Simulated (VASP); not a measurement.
Set up this calculation in VASP 6.6.1, as the native input.

```yaml
Task: relaxation of cell and atoms
Functional: PBEsol
Potentials_or_basis: VASP PAW PBE potentials, release 64 (In_d, Sb)
Cutoff: 500 eV
k_mesh: 10 × 10 × 10
Occupations: fermi-dirac, width 0.1 eV
Spin: no spin polarisation
Dipole_correction: no
Further_INCAR_settings: ALGO = Normal; EDIFF = 1e-07; IBRION = 2; EDIFFG = -0.002; NSW = 100; ISIF = 3
```

The structure of InSb lies in POSCAR:

```
InSb
1.0
    3.2391000000      3.2391000000      0.0000000000
   -3.2391000000      3.2391000000      0.0000000000
    0.0000000000      3.2391000000      3.2391000000
In Sb
1 1
Direct
    0.0000000000      0.0000000000      0.0000000000
    0.7500000000      0.2500000000      0.5000000000
```

One way to write it, as run:

INCAR

```
SYSTEM = InSb
PREC = Accurate
ENCUT = 500
EDIFF = 1E-7
ISMEAR = -1
SIGMA = 0.1
LREAL = .False.
LASPH = .True.
NELM = 120
ALGO = Normal
ISIF = 3
LWAVE = .False.
LCHARG = .False.
GGA = PS
IBRION = 2
NSW = 100
EDIFFG = -0.002
GGA_COMPAT = .False.
NELMIN = 4
```

KPOINTS

```
regular mesh
0
Gamma
  10 10 10
  0 0 0
```

Potentials or basis: VASP PAW PBE potentials, release 64 (In_d, Sb).

The run is started by

```bash
$ cat potpaw_PBE.64/In_d/POTCAR potpaw_PBE.64/Sb/POTCAR > POTCAR
$ mpirun -np 1 vasp_std > vasp.out
```

Results of the run:

- Relaxed volume: 34.65 Å³/atom
- Relaxed cell: a = 4.611 Å, b = 4.611 Å, c = 4.611 Å, α = 60.00°, β = 60.00°, γ = 90.00°
- Space group after relaxing (to 0.1 Å): F-43m (No. 216)
- Energy gained by relaxing: 1.8 meV/atom
- Ionic steps: 3
- Pressure after relaxing: 0.0 GPa
- Band gap on the k mesh: zero (filled and empty bands touch)

Caveat: semilocal functionals underestimate gaps, and a narrow one can read as zero; the PAW data sets were made with another functional, which shifts forces and pressure a little; spin-orbit coupling is left out, which moves the levels of the heavy elements.

It took 100 s on 1 thread of Intel Xeon 8481C (shared host), peak memory 0.24 GiB.
